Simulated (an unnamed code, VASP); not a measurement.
## Two plane-wave programs on Zr3H

```xyz
4
Lattice="4.2481 0.0000 0.0000 0.0000 4.2481 0.0000 0.0000 0.0000 4.2481" Properties=species:S:1:pos:R:3 pbc="T T T"
Zr    0.0000    2.1240    2.1240
Zr    2.1240    0.0000    2.1240
Zr    2.1240    2.1240    0.0000
H     0.0000    0.0000    0.0000
```

Alike in both runs: functional PBE; k mesh 4 × 4 × 4; occupations gaussian, width 0.1 eV; no spin polarisation.

The unnamed code relaxed the structure, and its values are those at the end. VASP's run is a single point on that final structure, the one shown.

|  | VASP | unnamed code |
| --- | --- | --- |
| version | VASP 6.6.1 | unnamed code |
| potentials or method | VASP PAW PBE potentials, release 64 (Zr_sv, H) | scalar-relativistic, plane waves, PAW |
| plane-wave cutoff (eV) | 520 | 420 |
| valence electrons in the cell | 37 | 37 |

|  | VASP | unnamed code | unnamed code less VASP |
| --- | --- | --- | --- |
| gap on the k mesh at the Fermi level (eV) | none | none | - |
| pressure (GPa) | 0.3 | 0.3 | 0.00 |

A gap of «none» marks a metal or a gap that the smearing closes.

The k mesh is coarse, so the values compare programs but aren't converged.

Cost of the runs:

|  | unnamed code | VASP |
| --- | --- | --- |
| wall time | 3.6 s | not given |
| run on | 1 thread | 1 core |
| processor | Intel Xeon 6975P-C (Granite Rapids) | virtual AMD Turin |
| launch command | `dft run input.yaml --threads 1 --pin off --max-ram 2560MiB --backend cpu --events-out ev --progress --plain --runs-dir out` | `mpirun -np 1 vasp_std > vasp.out` |

Each run was timed once on a host shared with other jobs, which can slow it. The unnamed code's time covers its whole relaxation, of 6 steps. The unnamed code was a development build. These times show the scale of the cost.
